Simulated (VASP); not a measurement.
# Ca (Fm-3m) in VASP: notebook

Ca is run at these levels: PBE; tasks: single point, relaxation of cell and atoms.

Program: VASP 6.6.1. These are calculated values, not measurements. Logs are shortened: lines on timing, memory, paths and dates and some standing lists are left out, and cuts for length are marked.

## 1. The cell of the first run

Symmetry: Fm-3m, No. 225, cubic system. The conventional cell has a = 4.141 Å, b = 4.141 Å, c = 4.141 Å, α = 90.00°, β = 90.00°, γ = 90.00°. Ca (site symmetry m-3m) has 12 Ca at 2.93 Å within 3.9 Å.

## 2. Single point, PBE (17.75 Å³/atom)

Contents of INCAR:

```
SYSTEM = Ca
  PREC = Accurate
  ENCUT = 500
  EDIFF = 1E-6
  ISMEAR = -1
  SIGMA = 0.1
  LREAL = .FALSE.
  LASPH = .TRUE.
  NELM = 120
  ALGO = Normal
  ISIF = 2
  LWAVE = .FALSE.
  LCHARG = .FALSE.
  GGA = PE
  NBANDS = 11
  GGA_COMPAT = .FALSE.
```

Contents of KPOINTS:

```
regular mesh
0
G
  16 16 16
  0 0 0
```

Contents of POSCAR:

```
Ca
1.0
    0.0000000000      2.0705967691      2.0705967691
    2.0705967691      0.0000000000      2.0705967691
    2.0705967691      2.0705967691      0.0000000000
Ca
1
Direct
    0.0000000000      0.0000000000      0.0000000000
```

Potentials or basis: VASP PAW PBE potentials, release 64 (Ca_sv).

On the command line:

```bash
> cat potpaw_PBE.64/Ca_sv/POTCAR > POTCAR
> mpirun -np 1 vasp_std > vasp.out
```

OUTCAR:

```text
SYSTEM = Ca
   PREC = Accurate
   ENCUT = 500
   EDIFF = 1E-6
   ISMEAR = -1
   LREAL = .FALSE.
   LASPH = .TRUE.
   NELM = 120
   ISIF = 2
   GGA = PE

 ion  position               nearest neighbor table
   1  0.000  0.000  0.000-

  LATTYP: Found a face centered cubic cell.
 ALAT       =     4.1411935382

  Lattice vectors:

 A1 = (   0.0000000000,   2.0705967691,   2.0705967691)
 A2 = (   2.0705967691,   0.0000000000,   2.0705967691)
 A3 = (   2.0705967691,   2.0705967691,   0.0000000000)

Analysis of symmetry for initial positions (statically):
=====================================================================
 Subroutine PRICEL returns:
 Original cell was already a primitive cell.

 Routine SETGRP: Setting up the symmetry group for a
 face centered cubic supercell.

 Subroutine GETGRP returns: Found 48 space group operations
 (whereof 48 operations were pure point group operations)
 out of a pool of 48 trial point group operations.

The static configuration has the point symmetry O_h .

Analysis of symmetry for dynamics (positions and initial velocities):
=====================================================================
 Subroutine PRICEL returns:
 Original cell was already a primitive cell.

 Routine SETGRP: Setting up the symmetry group for a
 face centered cubic supercell.

 Subroutine GETGRP returns: Found 48 space group operations
 (whereof 48 operations were pure point group operations)
 out of a pool of 48 trial point group operations.

The dynamic configuration has the point symmetry O_h .

 Subroutine INISYM returns: Found 48 space group operations
 (whereof 48 operations are pure point group operations),
 and found     1 'primitive' translations

----------------------------------------------------------------------------------------

                                     Primitive cell

  volume of cell :      17.7548

  direct lattice vectors                    reciprocal lattice vectors
     0.000000000  2.070596769  2.070596769    -0.241476277  0.241476277  0.241476277
     2.070596769  0.000000000  2.070596769     0.241476277 -0.241476277  0.241476277
     2.070596769  2.070596769  0.000000000     0.241476277  0.241476277 -0.241476277

  length of vectors
     2.928266033  2.928266033  2.928266033     0.418249181  0.418249181  0.418249181

  position of ions in fractional coordinates (direct lattice)
     0.000000000  0.000000000  0.000000000

  ion indices of the primitive-cell ions
   primitive index   ion index
                 1           1

----------------------------------------------------------------------------------------

 KPOINTS: regular mesh

Automatic generation of k-mesh.
 Grid dimensions read from file:
 generate k-points for:   16   16   16

 Generating k-lattice:

  Cartesian coordinates                     Fractional coordinates (reciprocal lattice)
    -0.015092267  0.015092267  0.015092267     0.062500000  0.000000000  0.000000000
     0.015092267 -0.015092267  0.015092267     0.000000000  0.062500000  0.000000000
     0.015092267  0.015092267 -0.015092267     0.000000000  0.000000000  0.062500000

  Length of vectors
     0.026140574  0.026140574  0.026140574

  Shift w.r.t. Gamma in fractional coordinates (k-lattice)
     0.000000000  0.000000000  0.000000000

 Subroutine IBZKPT returns following result:
 ===========================================

 Found    145 irreducible k-points:

 Following reciprocal coordinates:
            Coordinates               Weight
  0.000000  0.000000  0.000000      1.000000
  0.062500  0.000000  0.000000      8.000000
  0.125000  0.000000  0.000000      8.000000
  0.187500  0.000000  0.000000      8.000000
  0.250000  0.000000  0.000000      8.000000
  0.312500  0.000000  0.000000      8.000000
[... 16 lines left out ...]
 -0.125000  0.062500  0.000000     24.000000
 -0.062500  0.062500  0.000000     12.000000
 [... further k-points ...]
   k-points           NKPTS =    145   k-points in BZ     NKDIM =    145   number of bands    NBANDS=     11
   number of dos      NEDOS =    301   number of ions     NIONS =      1
   total plane-waves  NPLWV =  13824
   dimension x,y,z NGX =    24 NGY =   24 NGZ =   24
   dimension x,y,z NGXF=    48 NGYF=   48 NGZF=   48
   ions per type =               1
   NGX,Y,Z   is equivalent  to a cutoff of  13.63, 13.63, 13.63 a.u.
   NGXF,Y,Z  is equivalent  to a cutoff of  27.25, 27.25, 27.25 a.u.
 SYSTEM =  Ca
   PREC   = accura    normal or accurate (medium, high low for compatibility)
   ISTART =      0    job   : 0-new  1-cont  2-samecut
   ICHARG =      2    charge: 1-file 2-atom 10-const
   ISPIN  =      1    spin polarized calculation?
   LNONCOLLINEAR =      F non collinear calculations
   LSORBIT =      F    spin-orbit coupling
   LASPH  =      T    aspherical Exc in radial PAW
   ENCUT  =  500.0 eV  36.75 Ry    6.06 a.u.   5.34  5.34  5.34*2*pi/ulx,y,z
   NELM   =    120;   NELMIN=  2; NELMDL= -5     # of ELM steps
   EDIFF  = 0.1E-05   stopping-criterion for ELM
   LREAL  =      F    real-space projection
   EDIFFG = 0.1E-04   stopping-criterion for IOM
   NSW    =      0    number of steps for IOM
   IBRION =     -1    ionic relax: 0-MD 1-quasi-New 2-CG
   NFREE  =      0    steps in history (QN), initial steepest desc. (CG)
   ISIF   =      2    stress and relaxation
   ISYM   =      2    0-nonsym 1-usesym 2-fastsym
   POTIM  = 0.5000    time-step for ionic-motion
   TEBEG  =    0.0;   TEEND  =   0.0 temperature during run
   PSTRESS=    0.0 pullay stress
   NELECT =      10.0000    total number of electrons
   NUPDOWN=      -1.0000    fix difference up-down
   EMIN   =  10.00;   EMAX   =-10.00  energy-range for DOS
   EFERMI =   0.00;   METHOD = LEGACY
   ISMEAR =    -1;   SIGMA  =   0.10  broadening in eV -4-tet -1-fermi 0-gaus
   EFERMI_NEDOS =   21; number of points for ismear=-14 and -15
   IALGO  =     38    algorithm
   IMIX   =      4    mixing-type and parameters
     AMIX     =   0.40;   BMIX     =  1.00
     AMIX_MAG =   1.60;   BMIX_MAG =  1.00
  volume/ion in A,a.u.               =      17.75       119.82
  Fermi-wavevector in a.u.,A,eV,Ry     =   1.351977  2.554866 24.869297  1.827842
  Thomas-Fermi vector in A             =   2.479354
   LORBIT       =      0    0 simple, 1 ext, 2 COOP (PROOUT), +10 PAW based schemes
   GGA     = PE    functional components
   LHFCALC =     F    Hartree Fock is set to
   AEXX    =    0.0000 exact exchange contribution
   IVDW    =     0    specifies the selected vdW correction
   LEPSILON=     F    determine dielectric tensor
   LRPA    =     F    only Hartree local field effects (RPA)
 non-spin polarized calculation
  energy-cutoff  :      500.00
  volume of cell :       17.75
 maximum number of plane-waves:       464
 NGX is ok and might be reduce to    24

 number of electron      10.0000001 magnetization

 Free energy of the ion-electron system (eV)
  ---------------------------------------------------
  ext. energy  EPLUGINS =         0.00000000
  ---------------------------------------------------
  free energy    TOTEN  =         0.33795217 eV

  energy without entropy =        0.36916025  energy(sigma->0) =        0.35355621

 E-fermi :   6.6745     XC(G=0): -11.0038

 val. band max:        6.6723745104   @ k =  -0.3750   0.2500   0.0625
 cond. band min:       6.6752609334   @ k =   0.4375   0.3125   0.0000
 fundamental gap:      0.0028864230
 Fermi energy:         6.6745479478

 k-point     1 :       0.0000    0.0000    0.0000
  band No.  band energies     occupation
      1     -34.0721      2.00000
      2     -14.0018      2.00000
      3     -14.0018      2.00000
      4     -14.0018      2.00000
      5       2.2105      2.00000
      6       9.9788      0.00000
      7       9.9788      0.00000
      8       9.9788      0.00000
      9      12.6976      0.00000
     10      12.6976      0.00000
     11      20.5612      0.00000

 k-point     2 :       0.0625    0.0000    0.0000
  band No.  band energies     occupation
      1     -34.0551      2.00000
      2     -14.0903      2.00000
      3     -14.0110      2.00000
      4     -14.0110      2.00000
      5       2.3712      2.00000
      6       9.8233      0.00000
      7      10.0472      0.00000
      8      10.0472      0.00000
      9      12.6242      0.00000
     10      12.6242      0.00000
     11      20.8650      0.00000

 k-point     3 :       0.1250    0.0000    0.0000
  band No.  band energies     occupation
      1     -34.0065      2.00000
      2     -14.3371      2.00000
      3     -14.0372      2.00000
      4     -14.0372      2.00000
      5       2.8246      2.00000
      6       9.4344      0.00000
      7      10.2149      0.00000
      8      10.2149      0.00000
      9      12.4684      0.00000
     10      12.4684      0.00000
     11      21.6283      0.00000

 k-point     4 :       0.1875    0.0000    0.0000
  band No.  band energies     occupation
      1     -33.9327      2.00000
      2     -14.6924      2.00000
      3     -14.0760      2.00000
      4     -14.0760      2.00000
      5       3.4862      2.00000
      6       8.9826      0.00000
      7      10.3532      0.00000
      8      10.3532      0.00000
      9      12.4170      0.00000
     10      12.4170      0.00000
     11      21.6411      0.00000
[... 239 lines left out ...]
 k-point    22 :      -0.1875    0.0625    0.0000
  band No.  band energies     occupation
      1     -33.8918      2.00000
      2     -14.8401      2.00000
      3     -14.1699      2.00000
      4     -14.0675      2.00000
      5       3.8511      2.00000
      6       8.7589      0.00000
      7      10.2942      0.00000
      8      10.4812      0.00000
      9      11.9949      0.00000
     10      12.9106      0.00000
     11      21.4950      0.00000

 k-point    23 :      -0.1250    0.0625    0.0000
  band No.  band energies     occupation
      1     -33.9706      2.00000
      2     -14.4807      2.00000
      3     -14.1134      2.00000
      4     -14.0320      2.00000
      5       3.1553      2.00000
      6       9.1684      0.00000
      7      10.3015      0.00000
      8      10.3526      0.00000
      9      12.0674      0.00000
     10      12.7099      0.00000
     11      22.1251      0.00000

 k-point    24 :      -0.0625    0.0625    0.0000
  band No.  band energies     occupation
      1     -34.0276      2.00000
      2     -14.2136      2.00000
      3     -14.0575      2.00000
      4     -14.0121      2.00000
      5       2.6296      2.00000
      6       9.5774      0.00000
      7      10.1483      0.00000
      8      10.1704      0.00000
      9      12.3582      0.00000
     10      12.6802      0.00000
     11      21.3331      0.00000

 [... further k-points ...]

------------------------ aborting loop because EDIFF is reached ----------------------------------------

  FORCE on cell =-STRESS in cart. coord.  units (eV):
  Direction    XX          YY          ZZ          XY          YZ          ZX
  --------------------------------------------------------------------------------------
  -------------------------------------------------------------------------------------
  Total        5.6332323      5.6332323      5.6332323      0.0000000     -0.0000000      0.0000000
  in kB      508.3369161    508.3369161    508.3369161      0.0000000     -0.0000000      0.0000000
  external PRESSURE =     508.3369161 kB  Pullay stress =       0.0000000 kB

 VOLUME and BASIS-vectors are now :
 -----------------------------------------------------------------------------
  energy-cutoff  :      500.00
  volume of cell :       17.75
      direct lattice vectors                 reciprocal lattice vectors
     0.000000000  2.070596769  2.070596769    -0.241476277  0.241476277  0.241476277
     2.070596769  0.000000000  2.070596769     0.241476277 -0.241476277  0.241476277
     2.070596769  2.070596769  0.000000000     0.241476277  0.241476277 -0.241476277

 POSITION                                       TOTAL-FORCE (eV/Angst)
 -----------------------------------------------------------------------------------
      0.00000      0.00000      0.00000         0.000000     -0.000000      0.000000
 -----------------------------------------------------------------------------------
    total drift:                               -0.000000      0.000000      0.000000

  FREE ENERGIE OF THE ION-ELECTRON SYSTEM (eV)
  ---------------------------------------------------
  free  energy   TOTEN  =         0.3379521748 eV

  energy  without entropy=        0.3691602544  energy(sigma->0) =        0.35355621
```

It took 21 s on 1 thread of Intel Xeon Platinum 8259CL at 2.50GHz (Skylake/Cascade Lake), shared host; peak memory 0.15 GiB.

What came out:

```
Free energy            : 0.3380 eV
Pressure               : 50.8 GPa
Band gap on the k mesh : zero (bands 5 and 6 overlap by 0.99 eV)
```

Levels at points of the mesh, in eV from the Fermi level:
```
           k point  band 1  band 2  band 3  band 4  band 5  band 6  band 7  band 8  band 9  band 10
(0.00, 0.00, 0.00)  -40.75  -20.68  -20.68  -20.68   -4.46    3.30    3.30    3.30    6.02     6.02
(0.50, 0.00, 0.00)  -40.28  -22.74  -20.91  -20.91   -1.42    2.79    2.98    2.98    7.84     7.84
(0.50, 0.50, 0.00)  -40.13  -22.56  -21.36  -21.36   -2.06   -0.67    5.37    7.85    8.36     8.36
```

Caveat: the cell stands under pressure.

## 3. Single point, PBE

This run uses another cell than the first one, of 42.17 Å³/atom.

Contents of INCAR:

```
SYSTEM = Ca
ALGO = Normal
EDIFF = 1E-6
ENCUT = 500
GGA = PE
GGA_COMPAT = .FALSE.
ISIF = 2
ISMEAR = -1
LASPH = .TRUE.
LCHARG = .FALSE.
LREAL = .FALSE.
LWAVE = .FALSE.
NBANDS = 11
NELM = 120
PREC = Accurate
SIGMA = 0.1
```

Contents of KPOINTS:

```
k-points
0
G
  12 12 12
  0 0 0
```

Contents of POSCAR:

```
Ca
1.0
    0.0000000000      2.7627070339      2.7627070339
    2.7627070339      0.0000000000      2.7627070339
    2.7627070339      2.7627070339      0.0000000000
Ca
1
Direct
    0.0000000000      0.0000000000      0.0000000000
```

Potentials or basis: VASP PAW PBE potentials, release 64 (Ca_sv).

On the command line:

```bash
> cat potpaw_PBE.64/Ca_sv/POTCAR > POTCAR
> mpirun -np 1 vasp_std > vasp.out
```

It took 23 s on 1 thread of Intel Xeon Platinum 8259CL at 2.50GHz (Skylake/Cascade Lake), shared host; peak memory 0.17 GiB.

The run converged. Its results:

- Free energy: -1.9504 eV
- Pressure: 0.0 GPa
- Band gap on the k mesh: zero (bands 5 and 6 overlap by 0.36 eV)

Levels at points of the mesh, in eV from the Fermi level:
| k point | band 3 | band 4 | band 5 | band 6 | band 7 | band 8 |
| --- | --- | --- | --- | --- | --- | --- |
| (0.00, 0.00, 0.00) | -22.92 | -22.92 | -4.03 | 2.34 | 2.34 | 2.34 |
| (0.50, 0.00, 0.00) | -22.94 | -22.94 | -0.99 | -0.16 | 2.23 | 2.23 |
| (0.50, 0.50, 0.00) | -22.98 | -22.98 | -0.45 | 0.58 | 0.97 | 4.09 |

(Part 1 of 2 ends here.)
